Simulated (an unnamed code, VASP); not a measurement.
**One calculation of Mo3P5, two programs**

```
Mo P
1.0
     4.94977    0.00000    0.00000
     0.00000    4.94977    0.00000
     0.00000    0.00000    4.94977
Mo P
3 5
Direct
  0.50000 0.00000 0.00000
  0.00000 0.50000 0.00000
  0.00000 0.00000 0.50000
  0.00000 0.50000 0.50000
  0.50000 0.00000 0.50000
  0.50000 0.50000 0.00000
  0.50000 0.50000 0.50000
  0.00000 0.00000 0.00000
```

Alike in both runs: functional PBE; k mesh 8 × 8 × 8; occupations gaussian, width 0.1 eV; no spin polarisation.

The unnamed code relaxed the structure, and its values are those at the end. VASP's run is a single point on that final structure, the one shown.

```csv
,VASP,unnamed code
version,VASP 6.6.1,unnamed code
potentials or method,"VASP PAW PBE potentials, release 64 (Mo_sv, P)","scalar-relativistic, plane waves, PAW"
plane-wave cutoff (eV),520,420
valence electrons in the cell,67,67
```

|  | VASP | unnamed code | unnamed code less VASP |
| --- | --- | --- | --- |
| gap on the k mesh at the Fermi level (eV) | none | none | - |
| pressure (GPa) | 0.0 | 0.0 | 0.00 |

A gap of «none» marks a metal or a gap that the smearing closes.

Time and hardware:

|  | unnamed code | VASP |
| --- | --- | --- |
| wall time | 30 s | not given |
| run on | 1 thread | 1 core |
| processor | Arm Neoverse V2 | Intel Xeon Platinum 8175M (Skylake/Cascade Lake) |
| launch command | `dft run input.yaml --threads 1 --pin off --max-ram 2048MiB --backend cpu --events-out ev --progress --plain --runs-dir out` | `mpirun -np 1 vasp_std > vasp.out` |

Each time is that of a single run on a host shared with other jobs, which can slow it. The unnamed code's time covers its whole relaxation, of 3 steps. The unnamed code was a development build.
